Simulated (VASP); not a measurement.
# ScSi5 (P-4m2) in VASP: further runs

Runs on ScSi5. Level: PBE. Tasks: single point, relaxation of cell and atoms.

Everything below comes from runs of VASP 6.6.1. Logs are shortened: lines on timing, memory, paths and dates and some standing lists are left out, and cuts for length are marked.

## Step 1: The cell of the first run

Symmetry: P-4m2, No. 115, tetragonal system. The conventional cell has a = 5.146 Å, b = 5.146 Å, c = 5.135 Å, α = 90.00°, β = 90.00°, γ = 90.00°. Within 3.8 Å of Sc (site symmetry -4m2) lie 8 Si at 2.91 Å. Si (site symmetry m) has 5 Si at 2.27 to 2.87 Å and 2 Sc at 2.91 Å within 3.0 Å. Si (site symmetry -4m2) has 4 Si at 2.33 Å within 3.1 Å.

The cell was generated, and may not be a known phase.

## Step 2: Single point, PBE

File INCAR:

```
SYSTEM = ScSi5
PREC = Accurate
ENCUT = 500
EDIFF = 1E-6
ISMEAR = 0
SIGMA = 0.1
LREAL = .FALSE.
LASPH = .TRUE.
NELM = 120
ALGO = Normal
ISIF = 2
LWAVE = .FALSE.
LCHARG = .FALSE.
GGA = PE
NBANDS = 24
GGA_COMPAT = .FALSE.
```

File KPOINTS:

```
Automatic mesh
0
G
  4 4 4
  0 0 0
```

File POSCAR:

```
ScSi5
1.0
    5.1462752122      0.0000000000      0.0000000000
    0.0000000000      5.1462752122      0.0000000000
    0.0000000000      0.0000000000      5.1354665128
Sc Si
1 5
Direct
    0.5000000000      0.5000000000      0.5000000000
    0.0000000000      0.2792574588      0.6422281102
    0.2792574588      0.0000000000      0.3577718898
    0.7207425412      0.0000000000      0.3577718898
    0.0000000000      0.7207425412      0.6422281102
    0.0000000000      0.0000000000      0.0000000000
```

Potentials or basis: VASP PAW PBE potentials, release 64 (Sc_sv, Si).

The run is started by

```sh
> cat potpaw_PBE.64/Sc_sv/POTCAR potpaw_PBE.64/Si/POTCAR > POTCAR
> mpirun -np 1 vasp_std > vasp.out
```

OUTCAR:

```text
SYSTEM = ScSi5
   PREC = Accurate
   ENCUT = 500
   EDIFF = 1E-6
   ISMEAR = 0
   LREAL = .FALSE.
   LASPH = .TRUE.
   NELM = 120
   ISIF = 2
   GGA = PE

 ion  position               nearest neighbor table
   1  0.500  0.500  0.500-   2 2.91   3 2.91   4 2.91   5 2.91   3 2.91   4 2.91   2 2.91   5 2.91

   2  0.000  0.279  0.642-   5 2.27   6 2.33   3 2.50   4 2.50   5 2.87   1 2.91   1 2.91
   3  0.279  0.000  0.358-   4 2.27   6 2.33   5 2.50   2 2.50   4 2.87   1 2.91   1 2.91
   4  0.721  0.000  0.358-   3 2.27   6 2.33   5 2.50   2 2.50   3 2.87   1 2.91   1 2.91
   5  0.000  0.721  0.642-   2 2.27   6 2.33   4 2.50   3 2.50   2 2.87   1 2.91   1 2.91
   6  0.000  0.000  0.000-   2 2.33   3 2.33   4 2.33   5 2.33

  LATTYP: Found a simple tetragonal cell.
 ALAT       =     5.1462752122
 C/A-ratio  =     0.9978997044

  Lattice vectors:

 A1 = (   5.1462752122,   0.0000000000,   0.0000000000)
 A2 = (   0.0000000000,   5.1462752122,   0.0000000000)
 A3 = (   0.0000000000,   0.0000000000,   5.1354665128)

Analysis of symmetry for initial positions (statically):
=====================================================================
 Subroutine PRICEL returns:
 Original cell was already a primitive cell.

 Routine SETGRP: Setting up the symmetry group for a
 simple tetragonal supercell.

 Subroutine GETGRP returns: Found  8 space group operations
 (whereof  8 operations were pure point group operations)
 out of a pool of 16 trial point group operations.

The static configuration has the point symmetry D_2d.

Analysis of symmetry for dynamics (positions and initial velocities):
=====================================================================
 Subroutine PRICEL returns:
 Original cell was already a primitive cell.

 Routine SETGRP: Setting up the symmetry group for a
 simple tetragonal supercell.

 Subroutine GETGRP returns: Found  8 space group operations
 (whereof  8 operations were pure point group operations)
 out of a pool of 16 trial point group operations.

The dynamic configuration has the point symmetry D_2d.

 Subroutine INISYM returns: Found  8 space group operations
 (whereof  8 operations are pure point group operations),
 and found     1 'primitive' translations

[... 95 lines left out ...]
   EDIFF  = 0.1E-05   stopping-criterion for ELM
   LREAL  =      F    real-space projection
   EDIFFG = 0.1E-04   stopping-criterion for IOM
   NSW    =      0    number of steps for IOM
   IBRION =     -1    ionic relax: 0-MD 1-quasi-New 2-CG
   NFREE  =      0    steps in history (QN), initial steepest desc. (CG)
   ISIF   =      2    stress and relaxation
   ISYM   =      2    0-nonsym 1-usesym 2-fastsym
   POTIM  = 0.5000    time-step for ionic-motion
   TEBEG  =    0.0;   TEEND  =   0.0 temperature during run
   PSTRESS=    0.0 pullay stress
   NELECT =      31.0000    total number of electrons
   NUPDOWN=      -1.0000    fix difference up-down
   EMIN   =  10.00;   EMAX   =-10.00  energy-range for DOS
   EFERMI =   0.00;   METHOD = LEGACY
   ISMEAR =     0;   SIGMA  =   0.10  broadening in eV -4-tet -1-fermi 0-gaus
   EFERMI_NEDOS =   21; number of points for ismear=-14 and -15
   IALGO  =     38    algorithm
   IMIX   =      4    mixing-type and parameters
     AMIX     =   0.40;   BMIX     =  1.00
     AMIX_MAG =   1.60;   BMIX_MAG =  1.00
  volume/ion in A,a.u.               =      22.67       152.97
  Fermi-wavevector in a.u.,A,eV,Ry     =   1.000016  1.889755 13.606249  1.000031
  Thomas-Fermi vector in A             =   2.132344
   LORBIT       =      0    0 simple, 1 ext, 2 COOP (PROOUT), +10 PAW based schemes
   GGA     = PE    functional components
   LHFCALC =     F    Hartree Fock is set to
   AEXX    =    0.0000 exact exchange contribution
   IVDW    =     0    specifies the selected vdW correction
   LEPSILON=     F    determine dielectric tensor
   LRPA    =     F    only Hartree local field effects (RPA)
 non-spin polarized calculation
 Gauss-broadening in eV      SIGMA  =   0.10
  energy-cutoff  :      500.00
  volume of cell :      136.01
 maximum number of plane-waves:      3468
 NGX is ok and might be reduce to    40

 number of electron      30.9999995 magnetization

 Free energy of the ion-electron system (eV)
  ---------------------------------------------------
  ext. energy  EPLUGINS =         0.00000000
  ---------------------------------------------------
  free energy    TOTEN  =       -32.17784245 eV

  energy without entropy =      -32.15349677  energy(sigma->0) =      -32.16566961

 E-fermi :   5.3424     XC(G=0):  -8.9303

 val. band max:        5.3322034071   @ k =   0.5000   0.0000   0.0000
 cond. band min:       5.3807250143   @ k =   0.2500   0.0000   0.2500
 fundamental gap:      0.0485216072
 Fermi energy:         5.3423809863

 k-point     1 :       0.0000    0.0000    0.0000
  band No.  band energies     occupation
      1     -44.7941      2.00000
      2     -23.5765      2.00000
      3     -23.3876      2.00000
      4     -23.3876      2.00000
      5      -7.5216      2.00000
      6      -3.4641      2.00000
[... 475 lines left out ...]
     23       8.2119      0.00000
     24       8.2119      0.00000

------------------------ aborting loop because EDIFF is reached ----------------------------------------

  FORCE on cell =-STRESS in cart. coord.  units (eV):
  Direction    XX          YY          ZZ          XY          YZ          ZX
  --------------------------------------------------------------------------------------
  -------------------------------------------------------------------------------------
  Total       -0.0201893     -0.0201893     -0.0057600      0.0000000      0.0000000      0.0000000
  in kB       -0.2378302     -0.2378302     -0.0678524      0.0000000      0.0000000      0.0000000
  external PRESSURE =      -0.1811709 kB  Pullay stress =       0.0000000 kB

 VOLUME and BASIS-vectors are now :
 -----------------------------------------------------------------------------
  energy-cutoff  :      500.00
  volume of cell :      136.01
      direct lattice vectors                 reciprocal lattice vectors
     5.146275212  0.000000000  0.000000000     0.194315298  0.000000000  0.000000000
     0.000000000  5.146275212  0.000000000     0.000000000  0.194315298  0.000000000
     0.000000000  0.000000000  5.135466513     0.000000000  0.000000000  0.194724276

 POSITION                                       TOTAL-FORCE (eV/Angst)
 -----------------------------------------------------------------------------------
      2.57314      2.57314      2.56773        -0.000000      0.000000      0.000000
      0.00000      1.43714      3.29814        -0.000000      0.009477      0.012296
      1.43714      0.00000      1.83733         0.009477      0.000000     -0.012296
      3.70914      0.00000      1.83733        -0.009477      0.000000     -0.012296
      0.00000      3.70914      3.29814        -0.000000     -0.009477      0.012296
      0.00000      0.00000      0.00000         0.000000      0.000000      0.000000
 -----------------------------------------------------------------------------------
    total drift:                               -0.000000      0.000000     -0.000000

  FREE ENERGIE OF THE ION-ELECTRON SYSTEM (eV)
  ---------------------------------------------------
  free  energy   TOTEN  =       -32.1778424481 eV

  energy  without entropy=      -32.1534967702  energy(sigma->0) =      -32.16566961
```

Run time: 87 s. Hardware: 1 thread of Intel Xeon 8481C, shared host; peak memory 0.25 GiB.

Results:

| Property | Result |
| --- | --- |
| Free energy | -32.1778 eV |
| Pressure | 0.0 GPa |
| Largest force | 0.016 eV/Å |
| Band gap on the k mesh | zero (an odd number of electrons rules out a gap without spin polarisation) |

Forces in eV/Å, atoms in the order of the input:
```
Sc   0.000  0.000  0.000
Si   0.000  0.009  0.012
Si   0.009  0.000 -0.012
Si  -0.009  0.000 -0.012
Si   0.000 -0.009  0.012
Si   0.000  0.000  0.000
```

Levels at points of the mesh, in eV from the Fermi level:
```tsv
k point	band 12	band 13	band 14	band 15	band 16	band 17	band 18	band 19	band 20	band 21
(0.00, 0.00, 0.00)	-2.44	-2.26	-2.26	-0.47	-0.47	0.26	0.36	0.92	2.11	2.11
(0.50, 0.00, 0.00)	-3.07	-3.04	-1.83	-0.24	-0.01	0.20	0.30	0.78	1.00	1.64
(0.50, 0.50, 0.00)	-3.21	-2.52	-2.52	-1.00	-0.53	0.33	0.63	0.63	1.68	1.97
(0.00, 0.00, 0.50)	-3.89	-3.02	-2.31	-1.04	0.26	0.26	1.14	1.38	1.52	2.26
(0.50, 0.00, 0.50)	-2.88	-2.52	-2.37	-0.29	-0.08	0.20	0.95	1.15	1.75	1.81
(0.50, 0.50, 0.50)	-2.06	-1.66	-1.35	-1.35	-0.22	0.71	1.16	1.31	1.31	1.37
```

Caveat: an odd number of electrons without spin polarisation forces a metal; a magnetic or distorted state may lie lower.

## Step 3: Relaxation of cell and atoms, PBE

This run uses another cell than the first one, of 19.04 Å³/atom.

File INCAR:

```
PREC     = Accurate       # precision mode
ENCUT    = 500            # plane-wave cutoff, eV
EDIFF    = 1E-7           # SCF threshold, eV
ISMEAR   = 0              # smearing method
SIGMA    = 0.1            # smearing width, eV
LREAL    = False          # projectors in reciprocal space
LASPH    = True           # aspherical terms in the spheres
NELM     = 120            # most SCF steps
ALGO     = Normal         # electronic algorithm
ISIF     = 3              # what is computed and relaxed
LWAVE    = False          # write WAVECAR
LCHARG   = False          # write CHGCAR
GGA      = PE             # functional
IBRION   = 2              # ionic algorithm
NSW      = 90             # ionic steps
EDIFFG   = -0.04          # ionic threshold
GGA_COMPAT= False        
NELMIN   = 4
```

File KPOINTS:

```
regular mesh
0
Gamma
  4 4 4
```

File POSCAR:

```
ScSi5
1.0
    4.9729450500      0.0000000000      0.0000000000
    0.0000000000      4.9729450500      0.0000000000
    0.0000000000      0.0000000000      4.6182867300
Sc Si
1 5
Direct
    0.5000000000      0.5000000000      0.5000000000
    0.0000000000      0.2696323400      0.6193693800
    0.2696323400      0.0000000000      0.3806306200
    0.7303676600      0.0000000000      0.3806306200
    0.0000000000      0.7303676600      0.6193693800
    0.0000000000      0.0000000000      0.0000000000
```

Potentials or basis: VASP PAW PBE potentials, release 64 (Sc_sv, Si).

The run is started by

```sh
> cat potpaw_PBE.64/Sc_sv/POTCAR potpaw_PBE.64/Si/POTCAR > POTCAR
> mpirun -np 1 vasp_std > vasp.out
```

OUTCAR:

```text
PREC = Accurate
   ENCUT = 500
   EDIFF = 1E-7
   ISMEAR = 0
   LREAL = False
   LASPH = True
   NELM = 120
   ISIF = 3
   GGA = PE
   IBRION = 2
   NSW = 90
   EDIFFG = -0.04
   NELMIN = 4

 ion  position               nearest neighbor table
   1  0.500  0.500  0.500-   2 2.79   3 2.79   4 2.79   5 2.79   3 2.79   4 2.79   2 2.79   5 2.79

   2  0.000  0.270  0.619-   3 2.19   4 2.19   6 2.21   5 2.29   5 2.68   1 2.79   1 2.79
   3  0.270  0.000  0.381-   2 2.19   5 2.19   6 2.21   4 2.29   4 2.68   1 2.79   1 2.79
   4  0.730  0.000  0.381-   2 2.19   5 2.19   6 2.21   3 2.29   3 2.68   1 2.79   1 2.79
   5  0.000  0.730  0.619-   3 2.19   4 2.19   6 2.21   2 2.29   2 2.68   1 2.79   1 2.79
   6  0.000  0.000  0.000-   2 2.21   3 2.21   4 2.21   5 2.21

  LATTYP: Found a simple tetragonal cell.
 ALAT       =     4.9729450500
 C/A-ratio  =     0.9286824374

[... 700 lines left out ...]

  energy  without entropy=      -31.9965586519  energy(sigma->0) =      -32.00986298

[... ionic steps 4 to 9 ...]

--------------------------------------- Ionic step       10  -------------------------------------------

 number of electron      31.0000012 magnetization

------------------------ aborting loop because EDIFF is reached ----------------------------------------
[... 75 lines left out ...]
--------------------------------------- Ionic step       12  -------------------------------------------

 number of electron      31.0000012 magnetization

 Free energy of the ion-electron system (eV)
  ---------------------------------------------------
  ext. energy  EPLUGINS =         0.00000000
  ---------------------------------------------------
  free energy    TOTEN  =       -32.17403537 eV

  energy without entropy =      -32.14991805  energy(sigma->0) =      -32.16197671

 E-fermi :   5.3423     XC(G=0):  -8.9318

 val. band max:        5.3359540847   @ k =   0.5000   0.0000   0.0000
 cond. band min:       5.3797239053   @ k =   0.2500   0.0000   0.2500
 fundamental gap:      0.0437698206
 Fermi energy:         5.3422978448

 k-point     1 :       0.0000    0.0000    0.0000
  band No.  band energies     occupation
      1     -44.7967      2.00000
      2     -23.5801      2.00000
      3     -23.3902      2.00000
      4     -23.3902      2.00000
      5      -7.5114      2.00000
      6      -3.4670      2.00000
[... 418 lines left out ...]
  FREE ENERGIE OF THE ION-ELECTRON SYSTEM (eV)
  ---------------------------------------------------
  free  energy   TOTEN  =       -32.1740353663 eV

  energy  without entropy=      -32.1499180529  energy(sigma->0) =      -32.16197671

 reached required accuracy - stopping structural energy minimisation
```

OSZICAR:

```text
N       E                     dE             d eps       ncg     rms          rms(c)
DAV:   1     0.271230117053E+03    0.27123E+03   -0.12991E+04   700   0.136E+03
DAV:   2    -0.158316353269E+01   -0.27281E+03   -0.26828E+03   732   0.410E+02
DAV:   3    -0.325128140610E+02   -0.30930E+02   -0.29354E+02  1136   0.110E+02
DAV:   4    -0.340091240647E+02   -0.14963E+01   -0.13633E+01  1088   0.239E+01
[... 148 lines left out ...]
DAV:   3    -0.321740439990E+02    0.44576E-04   -0.18923E-04  1056   0.114E-01    0.214E-02
DAV:   4    -0.321740362397E+02    0.77593E-05   -0.49730E-05  1120   0.571E-02    0.835E-03
DAV:   5    -0.321740354855E+02    0.75414E-06   -0.79784E-06  1112   0.234E-02    0.526E-03
DAV:   6    -0.321740353501E+02    0.13544E-06   -0.12725E-06  1168   0.101E-02    0.146E-03
DAV:   7    -0.321740353663E+02   -0.16205E-07   -0.11889E-07   501   0.345E-03
  12 F= -.32174035E+02 E0= -.32161977E+02  d E =-.620940E-03
```

CONTCAR:

```text
ScSi5
   1.00000000000000
     5.1488203534006169    0.0000000000000000    0.0000000000000000
     0.0000000000000000    5.1488203534006169    0.0000000000000000
     0.0000000000000000   -0.0000000000000000    5.1296594623819187
  Sc              Si
     1     5
Direct
     0.5000000000000000    0.5000000000000000    0.5000000000000000
     0.0000000000000000    0.2795688752974100    0.6426015261627358
     0.2795688752974100    0.0000000000000000    0.3573984738372643
     0.7204311247025900    0.0000000000000000    0.3573984738372643
     0.0000000000000000    0.7204311247025900    0.6426015261627358
     0.0000000000000000    0.0000000000000000    0.0000000000000000

  0.00000000E+00  0.00000000E+00  0.00000000E+00
  0.00000000E+00  0.00000000E+00  0.00000000E+00
  0.00000000E+00  0.00000000E+00  0.00000000E+00
  0.00000000E+00  0.00000000E+00  0.00000000E+00
  0.00000000E+00  0.00000000E+00  0.00000000E+00
  0.00000000E+00  0.00000000E+00  0.00000000E+00
```

Wall time 6.7 min (1 thread of Intel Xeon 8481C, shared host); peak memory 0.23 GiB.

What came out:

- Free energy: -32.1740 eV
- Relaxed volume: 22.66 Å³/atom
- Relaxed cell: a = 5.149 Å, b = 5.149 Å, c = 5.130 Å, α = 90.00°, β = 90.00°, γ = 90.00°
- Space group after relaxing (to 0.1 Å): P-4m2 (No. 115)
- Energy gained by relaxing: 302.8 meV/atom
- Ionic steps: 12
- Pressure after relaxing: 0.0 GPa
- Largest force after relaxing: 0.024 eV/Å
- Band gap on the k mesh: zero (an odd number of electrons rules out a gap without spin polarisation)

Forces on the atoms (eV/Å):
```
Sc   0.000  0.000  0.000
Si   0.000 -0.021 -0.013
Si  -0.021  0.000  0.013
Si   0.021  0.000  0.013
Si   0.000  0.021 -0.013
Si   0.000  0.000  0.000
```

Stress tensor (GPa, compression positive):
```
-0.04  0.00  0.00
 0.00 -0.04  0.00
 0.00  0.00  0.04
```

The path:
```csv
step,energy change (eV),largest force (eV/Å),pressure (GPa),volume (Å³)
1,0.0000,3.8125,19.85,114.21
2,-0.6853,2.3041,-6.09,157.76
3,-1.6661,0.7905,0.35,134.72
4,-1.6668,0.7618,0.58,134.28
5,-1.7400,0.3154,-0.59,136.45
6,-1.7497,0.2870,-1.10,137.56
7,-1.8018,0.1687,-0.39,136.48
8,-1.8123,0.1678,0.06,135.80
9,-1.8124,0.1740,0.12,135.71
10,-1.8162,0.0906,-0.03,136.03
11,-1.8163,0.0709,-0.01,135.99
12,-1.8169,0.0244,-0.02,135.99
```

Final structure:
```xyz
6
Lattice="5.1488 0.0000 0.0000 0.0000 5.1488 0.0000 0.0000 0.0000 5.1297" Properties=species:S:1:pos:R:3 pbc="T T T"
Sc    2.5744    2.5744    2.5648
Si    0.0000    1.4395    3.2963
Si    1.4395    0.0000    1.8333
Si    3.7094    0.0000    1.8333
Si    0.0000    3.7094    3.2963
Si    0.0000    0.0000    0.0000
```

Levels at points of the mesh, in eV from the Fermi level:
```
           k point  band 14  band 15  band 16  band 17  band 18  band 19
(0.00, 0.00, 0.00)    -2.26    -0.47    -0.47     0.26     0.35     0.92
(0.50, 0.00, 0.00)    -1.82    -0.24    -0.01     0.21     0.30     1.00
(0.50, 0.50, 0.00)    -2.52    -1.00    -0.52     0.33     0.64     0.64
(0.00, 0.00, 0.50)    -2.30    -1.05     0.26     0.26     1.15     1.52
(0.50, 0.00, 0.50)    -2.37    -0.29    -0.07     0.20     0.95     1.15
(0.50, 0.50, 0.50)    -1.36    -1.36    -0.20     0.70     1.17     1.31
```

Caveat: the volume moved by over 15 % at a fixed basis, so the end points are rough; an odd number of electrons without spin polarisation forces a metal; a magnetic or distorted state may lie lower.

The gap in the log of VASP goes by the Fermi energy; the results here count the filled bands.